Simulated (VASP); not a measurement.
# CsH (Fm-3m) in VASP: notebook

Runs on CsH. Level: LDA. Tasks: vibrations by perturbation theory, elastic constants.

Everything below comes from runs of VASP 6.6.1. Logs are shortened: lines on timing, memory, paths and dates and some standing lists are left out, and cuts for length are marked.

### 1 The cell of the first run

Symmetry: Fm-3m, No. 225, cubic system. The conventional cell has a = 6.097 Å, b = 6.097 Å, c = 6.097 Å, α = 90.00°, β = 90.00°, γ = 90.00°. Cs (site symmetry m-3m) has 6 H at 3.05 Å within 4.0 Å. Within 4.0 Å of H (site symmetry m-3m) lie 6 Cs at 3.05 Å.

### 2 Vibrations by perturbation theory, LDA

Contents of INCAR:

```
SYSTEM = CsH
PREC = Accurate ; ENCUT = 520
EDIFF = 1E-8 ; ISMEAR = 0
SIGMA = 0.01 ; LREAL = .False.
LASPH = .True. ; NELM = 100
ALGO = Normal ; ISIF = 2
LWAVE = .False. ; LCHARG = .False.
GGA = CA ; NBANDS = 12
IBRION = 8 ; NSW = 1
LEPSILON = .True.
```

Contents of KPOINTS:

```
Automatic mesh
0
Gamma
  8 8 8
  0 0 0
```

Contents of POSCAR:

```
CsH
1.0
    0.0000000000      3.0486175680      3.0486175680
    3.0486175680      0.0000000000      3.0486175680
    3.0486175680      3.0486175680      0.0000000000
Cs H
1 1
Direct
    0.0000000000      0.0000000000      0.0000000000
    0.5000000000      0.5000000000      0.5000000000
```

Potentials or basis: VASP PAW LDA potentials, release 64 (Cs_sv, H).

Started as:

```sh
cat potpaw_LDA.64/Cs_sv/POTCAR potpaw_LDA.64/H/POTCAR > POTCAR
mpirun -np 1 vasp_std > vasp.out
```

OUTCAR:

```text
SYSTEM = CsH
   PREC = Accurate
   ENCUT = 520
   EDIFF = 1E-8
   ISMEAR = 0
   LREAL = .False.
   LASPH = .True.
   NELM = 100
   ISIF = 2
   GGA = CA
   IBRION = 8
   NSW = 1
   LEPSILON = .True.

 ion  position               nearest neighbor table
   1  0.000  0.000  0.000-
   2  0.500  0.500  0.500-

  LATTYP: Found a face centered cubic cell.
 ALAT       =     6.0972351360

  Lattice vectors:

 A1 = (   0.0000000000,   3.0486175680,   3.0486175680)
 A2 = (   3.0486175680,   0.0000000000,   3.0486175680)
 A3 = (   3.0486175680,   3.0486175680,   0.0000000000)

Analysis of symmetry for initial positions (statically):
=====================================================================
 Subroutine PRICEL returns:
 Original cell was already a primitive cell.

 Routine SETGRP: Setting up the symmetry group for a
 face centered cubic supercell.

 Subroutine GETGRP returns: Found 48 space group operations
 (whereof 48 operations were pure point group operations)
 out of a pool of 48 trial point group operations.

The static configuration has the point symmetry O_h .

Analysis of symmetry for dynamics (positions and initial velocities):
=====================================================================
 Subroutine PRICEL returns:
 Original cell was already a primitive cell.

 Routine SETGRP: Setting up the symmetry group for a
 face centered cubic supercell.

 Subroutine GETGRP returns: Found 48 space group operations
 (whereof 48 operations were pure point group operations)
 out of a pool of 48 trial point group operations.

The dynamic configuration has the point symmetry O_h .

 Subroutine INISYM returns: Found 48 space group operations
 (whereof 48 operations are pure point group operations),
 and found     1 'primitive' translations

----------------------------------------------------------------------------------------

                                     Primitive cell

  volume of cell :      56.6681

  direct lattice vectors                    reciprocal lattice vectors
     0.000000000  3.048617568  3.048617568    -0.164008764  0.164008764  0.164008764
     3.048617568  0.000000000  3.048617568     0.164008764 -0.164008764  0.164008764
     3.048617568  3.048617568  0.000000000     0.164008764  0.164008764 -0.164008764

  length of vectors
     4.311396311  4.311396311  4.311396311     0.284071513  0.284071513  0.284071513

  position of ions in fractional coordinates (direct lattice)
     0.000000000  0.000000000  0.000000000
     0.500000000  0.500000000  0.500000000

  ion indices of the primitive-cell ions
   primitive index   ion index
                 1           1
                 2           2

----------------------------------------------------------------------------------------

 KPOINTS: Automatic mesh

Automatic generation of k-mesh.
 Grid dimensions read from file:
[... 508 lines left out ...]
           3.909386    -0.000000    -0.000000
          -0.000000     3.909386    -0.000000
          -0.000000    -0.000000     3.909386
 ------------------------------------------------------

 Free energy of the ion-electron system (eV)
  ---------------------------------------------------
  ---------------------------------------------------
  free energy    TOTEN  =        -0.45548722 eV

  energy without entropy =       -0.45548722

------------------------ aborting loop because EDIFF is reached ----------------------------------------

--------------------------------------- Ionic step        2  -------------------------------------------

------------------------ aborting loop because EDIFF is reached ----------------------------------------

--------------------------------------- Ionic step        3  -------------------------------------------

------------------------ aborting loop because EDIFF is reached ----------------------------------------

 PIEZOELECTRIC TENSOR FIELD DIRECTION 3  (e Angst)
 -----------------------------------------------------------------------------
    -0.00038  0.00000  0.00000           (  0.00001  0.00000  0.00000)
     0.00000 -0.00038 -0.00000           (  0.00000  0.00001  0.00000)
     0.00000 -0.00000 -0.00024           (  0.00000  0.00000  0.00001)

 PIEZOELECTRIC TENSOR FIELD DIRECTION 3  (C/m^2)
 -----------------------------------------------------------------------------
    -0.00011  0.00000  0.00000
     0.00000 -0.00011 -0.00000
     0.00000 -0.00000 -0.00007

--------------------------------------- Ionic step        4  -------------------------------------------

------------------------ aborting loop because EDIFF is reached ----------------------------------------

[... ionic steps 5 to 6 ...]

--------------------------------------- Ionic step        7  -------------------------------------------

 Free energy of the ion-electron system (eV)
  ---------------------------------------------------
  ---------------------------------------------------
  free energy    TOTEN  =        -0.01618885 eV

  energy without entropy =       -0.01618885

------------------------ aborting loop because EDIFF is reached ----------------------------------------

 INTERNAL STRAIN TENSOR  FOR ION    2  DIRECTION 1   (eV/Angst):
 -----------------------------------------------------------------------------
     0.00721 -0.00000  0.00000
    -0.00000  0.00244 -0.00000
     0.00000 -0.00000  0.00244

 MACROSCOPIC STATIC DIELECTRIC TENSOR (including local field effects in DFT)
 ------------------------------------------------------
           3.618785     0.000000     0.000000
           0.000000     3.618785     0.000000
          -0.000000     0.000000     3.618785
 ------------------------------------------------------

 PIEZOELECTRIC TENSOR (including local field effects)  for field in x, y, z        (e  Angst)
          XX          YY          ZZ          XY          YZ          ZX
  --------------------------------------------------------------------------------
  x     0.00000     0.00000     0.00000     0.00000     0.00000     0.00000
  y     0.00000     0.00000     0.00000     0.00000     0.00000     0.00000
  z     0.00000     0.00000     0.00000     0.00000     0.00000     0.00000

 PIEZOELECTRIC TENSOR (including local field effects)  for field in x, y, z        (C/m^2)
          XX          YY          ZZ          XY          YZ          ZX
  --------------------------------------------------------------------------------
  x     0.00000     0.00000     0.00000     0.00000     0.00000     0.00000
  y     0.00000     0.00000     0.00000     0.00000     0.00000     0.00000
  z     0.00000     0.00000     0.00000     0.00000     0.00000     0.00000

 BORN EFFECTIVE CHARGES (including local field effects) (in |e|, cummulative output)
 ---------------------------------------------------------------------------------
 ion    1
    1     1.15199    -0.00000     0.00000
    2     0.00000     1.15199     0.00000
    3     0.00000     0.00000     1.15199
 ion    2
    1    -1.15199     0.00000     0.00000
    2    -0.00000    -1.15199     0.00000
    3     0.00000     0.00000    -1.15199

 INTERNAL STRAIN TENSOR FOR ION    2 for displacements in x,y,z  (eV/Angst):
          X           Y           Z          XY          YZ          ZX
  --------------------------------------------------------------------------------
  x     0.00000     0.00000     0.00000     0.00000     0.00000     0.00000
  y     0.00000     0.00000     0.00000     0.00000     0.00000     0.00000
  z     0.00000     0.00000     0.00000     0.00000     0.00000     0.00000

 SECOND DERIVATIVES (NOT SYMMETRIZED)
 ------------------------------------
               1X          1Y          1Z          2X          2Y          2Z
  1X    -0.768869    0.000000    0.000000    0.768869    0.000000    0.000000
  1Y     0.000000   -0.768869    0.000000    0.000000    0.768869    0.000000
  1Z     0.000000    0.000000   -0.768869    0.000000    0.000000    0.768869
  2X     0.762552    0.000000    0.000000   -0.762552    0.000000    0.000000
  2Y     0.000000    0.762552    0.000000    0.000000   -0.762552    0.000000
  2Z     0.000000    0.000000    0.762552    0.000000    0.000000   -0.762552

 Eigenvectors and eigenvalues of the dynamical matrix
 ----------------------------------------------------

   1 f  =   13.703353 THz    86.100706 2PiTHz  457.094652 cm-1    56.672488 meV
             X         Y         Z           dx          dy          dz
      0.000000  0.000000  0.000000     0.000000    0.086774    0.000000
      3.048618  3.048618  3.048618     0.000000   -0.996228    0.000000
[... 21 lines left out ...]
   6 f/i=    0.004886 THz     0.030700 2PiTHz    0.162980 cm-1     0.020207 meV
             X         Y         Z           dx          dy          dz
      0.000000  0.000000  0.000000     0.000000    0.000000    0.996228
      3.048618  3.048618  3.048618     0.000000    0.000000    0.086774

--------------------------------------------------------------------------------------------------------

 MACROSCOPIC STATIC DIELECTRIC TENSOR IONIC CONTRIBUTION
 ------------------------------------------------------
           5.534210     0.000000    -0.000000
           0.000000     5.534210    -0.000000
          -0.000000    -0.000000     5.534210
 ------------------------------------------------------

 ELASTIC MODULI CONTR FROM IONIC RELAXATION (kBar)
 Direction    XX          YY          ZZ          XY          YZ          ZX
 --------------------------------------------------------------------------------
 XX           0.0000      0.0000      0.0000      0.0000      0.0000      0.0000
 YY           0.0000      0.0000      0.0000      0.0000      0.0000      0.0000
 ZZ           0.0000      0.0000      0.0000      0.0000      0.0000      0.0000
 XY           0.0000      0.0000      0.0000      0.0000      0.0000      0.0000
 YZ           0.0000      0.0000      0.0000      0.0000      0.0000      0.0000
 ZX           0.0000      0.0000      0.0000      0.0000      0.0000      0.0000
 --------------------------------------------------------------------------------

 PIEZOELECTRIC TENSOR IONIC CONTR  for field in x, y, z        (C/m^2)
          XX          YY          ZZ          XY          YZ          ZX
  --------------------------------------------------------------------------------
  x     0.00000     0.00000     0.00000     0.00000     0.00000     0.00000
  y     0.00000     0.00000     0.00000     0.00000     0.00000     0.00000
  z     0.00000     0.00000     0.00000     0.00000     0.00000     0.00000
```

Wall time 82 s (1 thread of Intel Xeon 6975P-C (Granite Rapids), shared host); peak memory 0.26 GiB.

What came out:

| Quantity | Value |
| --- | --- |
| Electronic dielectric tensor (diagonal) | 3.62 |
| Born charges (mean of the diagonal) | Cs +1.15; H -1.15 e |
| Highest phonon frequency at Γ | 457 cm⁻¹ |

Phonon frequencies in cm⁻¹ (negative: imaginary):
```
              q point        frequencies
(0.000, 0.000, 0.000)  0 0 0 457 457 457
```

Electronic dielectric tensor:
```
3.62 0.00 0.00
0.00 3.62 0.00
0.00 0.00 3.62
```

Born effective charge tensors (e):
atom 1, Cs
```
1.15 0.00 0.00
0.00 1.15 0.00
0.00 0.00 1.15
```
atom 2, H
```
-1.15  0.00  0.00
 0.00 -1.15  0.00
 0.00  0.00 -1.15
```

Caveat: spin-orbit coupling is left out, which moves the levels of the heavy elements.

### 3 Elastic constants, LDA

Contents of INCAR:

```
PREC = Accurate
ENCUT = 600
EDIFF = 1E-8
ISMEAR = 0
SIGMA = 0.01
LREAL = F
LASPH = T
NELM = 100
ALGO = Normal
ISIF = 3
LWAVE = F
LCHARG = F
GGA = CA
IBRION = 6
NFREE = 2
POTIM = 0.015
NSW = 1
```

Contents of KPOINTS:

```
Automatic mesh
0
Gamma
  8 8 8
```

POSCAR is that of step 2.

Potentials or basis: VASP PAW LDA potentials, release 64 (Cs_sv, H).

Started as:

```sh
cat potpaw_LDA.64/Cs_sv/POTCAR potpaw_LDA.64/H/POTCAR > POTCAR
mpirun -np 1 vasp_std > vasp.out
```

OUTCAR:

```text
PREC = Accurate
   ENCUT = 600
   EDIFF = 1E-8
   ISMEAR = 0
   LREAL = F
   LASPH = T
   NELM = 100
   ISIF = 3
   GGA = CA
   IBRION = 6
   NFREE = 2
   POTIM = 0.015
   NSW = 1

 ion  position               nearest neighbor table
   1  0.000  0.000  0.000-
   2  0.500  0.500  0.500-

  LATTYP: Found a face centered cubic cell.
 ALAT       =     6.0972351360

  Lattice vectors:

 A1 = (   0.0000000000,   3.0486175680,   3.0486175680)
 A2 = (   3.0486175680,   0.0000000000,   3.0486175680)
 A3 = (   3.0486175680,   3.0486175680,   0.0000000000)

Analysis of symmetry for initial positions (statically):
[... 713 lines left out ...]
  --------------------------------------------------------------------------------
  x     0.00000     0.00000     0.00000     0.00000     0.00000     0.00000
  y     0.00000     0.00000     0.00000     0.00000     0.00000     0.00000
  z     0.00000     0.00000     0.00000     0.00000     0.00000     0.00000

 INTERNAL STRAIN TENSOR FOR ION    2 for displacements in x,y,z  (eV/Angst):
          X           Y           Z          XY          YZ          ZX
  --------------------------------------------------------------------------------
  x     0.00000     0.00000     0.00000     0.00000     0.00000     0.00000
  y     0.00000     0.00000     0.00000     0.00000     0.00000     0.00000
  z     0.00000     0.00000     0.00000     0.00000     0.00000     0.00000

 Eigenvectors and eigenvalues of the dynamical matrix
 ----------------------------------------------------

   1 f  =   13.705443 THz    86.113838 2PiTHz  457.164371 cm-1    56.681132 meV
             X         Y         Z           dx          dy          dz
      0.000000  0.000000  0.000000     0.000000   -0.086343    0.000000
      3.048618  3.048618  3.048618     0.000000    0.996265    0.000000
[... 21 lines left out ...]
   6 f/i=    0.001041 THz     0.006540 2PiTHz    0.034719 cm-1     0.004305 meV
             X         Y         Z           dx          dy          dz
      0.000000  0.000000  0.000000     0.964480    0.239858   -0.069225
      3.048618  3.048618  3.048618     0.083589    0.020788   -0.006000

--------------------------------------------------------------------------------------------------------

 ELASTIC MODULI CONTR FROM IONIC RELAXATION (kBar)
 Direction    XX          YY          ZZ          XY          YZ          ZX
 --------------------------------------------------------------------------------
 XX           0.0000      0.0000      0.0000      0.0000      0.0000      0.0000
 YY           0.0000      0.0000      0.0000      0.0000      0.0000      0.0000
 ZZ           0.0000      0.0000      0.0000      0.0000      0.0000      0.0000
 XY           0.0000      0.0000      0.0000      0.0000      0.0000      0.0000
 YZ           0.0000      0.0000      0.0000      0.0000      0.0000      0.0000
 ZX           0.0000      0.0000      0.0000      0.0000      0.0000      0.0000
 --------------------------------------------------------------------------------

 TOTAL ELASTIC MODULI (kBar)
 Direction    XX          YY          ZZ          XY          YZ          ZX
 --------------------------------------------------------------------------------
 XX         348.1466     12.7408     12.7408     -0.0000     -0.0000      0.0000
 YY          12.7408    348.1466     12.7408     -0.0000     -0.0000      0.0000
 ZZ          12.7408     12.7408    348.1466     -0.0000      0.0000     -0.0000
 XY          -0.0000     -0.0000     -0.0000     47.7183      0.0000     -0.0000
 YZ          -0.0000     -0.0000      0.0000      0.0000     47.7183     -0.0000
 ZX           0.0000      0.0000     -0.0000     -0.0000     -0.0000     47.7183
 --------------------------------------------------------------------------------
```

OSZICAR:

```text
N       E                     dE             d eps       ncg     rms          rms(c)
DAV:   1     0.502024751054E+02    0.50202E+02   -0.46503E+03   522   0.104E+03
DAV:   2    -0.254257799047E+01   -0.52745E+02   -0.51469E+02   669   0.139E+02
[... 196 lines left out ...]
DAV:   1    -0.492405491282E+01   -0.45791E-03   -0.22657E-01  1089   0.233E+00    0.112E-01
DAV:   2    -0.492375972635E+01    0.29519E-03   -0.87953E-04  1184   0.171E-01    0.638E-02
DAV:   3    -0.492359679968E+01    0.16293E-03   -0.36064E-04  1170   0.804E-02    0.488E-03
DAV:   4    -0.492359689121E+01   -0.91524E-07   -0.42296E-06  1426   0.162E-02    0.224E-03
DAV:   5    -0.492359698914E+01   -0.97933E-07   -0.45608E-07  1281   0.471E-03    0.788E-04
DAV:   6    -0.492359700741E+01   -0.18269E-07   -0.48999E-08  1243   0.181E-03    0.279E-04
DAV:   7    -0.492359701179E+01   -0.43815E-08   -0.37407E-09   767   0.461E-04
  17 F= -.49235970E+01 E0= -.49235970E+01  d E =-.107286E-50
```

It took 4.1 min on 1 thread of Intel Xeon 6975P-C (Granite Rapids), shared host; peak memory 0.33 GiB.

Results:

```yaml
Elastic_constants_C11_C12_C44: 35, 1, 5 GPa
Voigt_bulk_modulus: 13 GPa
Highest_phonon_frequency_at_Γ: 457 cm⁻¹
```

Phonon frequencies in cm⁻¹ (negative: imaginary):
```tsv
q point	frequencies
(0.000, 0.000, 0.000)	0 0 0 457 457 457
```

Elastic tensor in Voigt notation (GPa, in the Cartesian axes of the cell as first typed):
```
35  1  1  0  0  0
 1 35  1  0  0  0
 1  1 35  0  0  0
 0  0  0  5  0  0
 0  0  0  0  5  0
 0  0  0  0  0  5
```

Clamped-ion elastic tensor (GPa):
```
35  1  1  0  0  0
 1 35  1  0  0  0
 1  1 35  0  0  0
 0  0  0  5  0  0
 0  0  0  0  5  0
 0  0  0  0  0  5
```

On the elastic constants: the cell is under a pressure of 0.09 GPa, the mean of the first three numbers on OUTCAR's first "in kB" line. By convention, VASP's IBRION = 6 tables give the curvature of the energy in logarithmic strain, while the moduli and stability follow from the slopes of stress against strain. In a stressed cell the two differ by the pressure in the nine constants of the upper-left block (C11, C12, …, C33). So 0.09 GPa was added to those nine, and the others, such as C44, are unchanged. The table in the OUTCAR excerpt is as VASP printed it.

Caveat: spin-orbit coupling is left out, which moves the levels of the heavy elements.
